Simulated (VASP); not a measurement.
Here is a VASP 6.6.1 calculation.

Contents of INCAR:

```
SYSTEM = TiO2
  PREC = Accurate
  ENCUT = 520
  EDIFF = 1E-8
  ISMEAR = -1
  SIGMA = 0.02
  LREAL = .FALSE.
  LASPH = .TRUE.
  NELM = 80
  ALGO = Normal
  ISIF = 2
  LWAVE = .FALSE.
  LCHARG = .FALSE.
  GGA = PE
  LEFG = .TRUE.
  NBANDS = 33
```

KPOINTS

```
Automatic mesh
0
G
  11 11 11
  0 0 0
```

File POSCAR:

```
TiO2
1.0
   -1.8921000000      1.8921000000      4.7573000000
    1.8921000000     -1.8921000000      4.7573000000
    1.8921000000      1.8921000000     -4.7573000000
Ti O
2 4
Direct
    0.0000000000      0.0000000000      0.0000000000
    0.7500000000      0.2500000000      0.5000000000
    0.2081000000      0.2081000000      0.0000000000
    0.9581000000      0.4581000000      0.5000000000
    0.5419000000      0.0419000000      0.5000000000
    0.7919000000      0.7919000000      0.0000000000
```

Potentials or basis: VASP PAW PBE potentials, release 64 (Ti_sv, O).

The run is started by

```bash
$ cat potpaw_PBE.64/Ti_sv/POTCAR potpaw_PBE.64/O/POTCAR > POTCAR
$ mpirun -np 1 vasp_std > vasp.out
```

(1) What does it give for the largest force?

(2) What does it give for the pressure?

Answers

(1) 0.125 eV/Å.

(2) 5.9 GPa.

Caveat: the cell stands under pressure; without QUAD_EFG the Cq values of the log hold for a quadrupole moment of 1 mb, not for the nuclei.

Time and hardware: the VASP run behind this (6 atoms in its input) took 8.8 min of wall time on one MPI rank of Intel Xeon Platinum 8559C (Emerald Rapids). The host was shared with other jobs, which can slow a run.
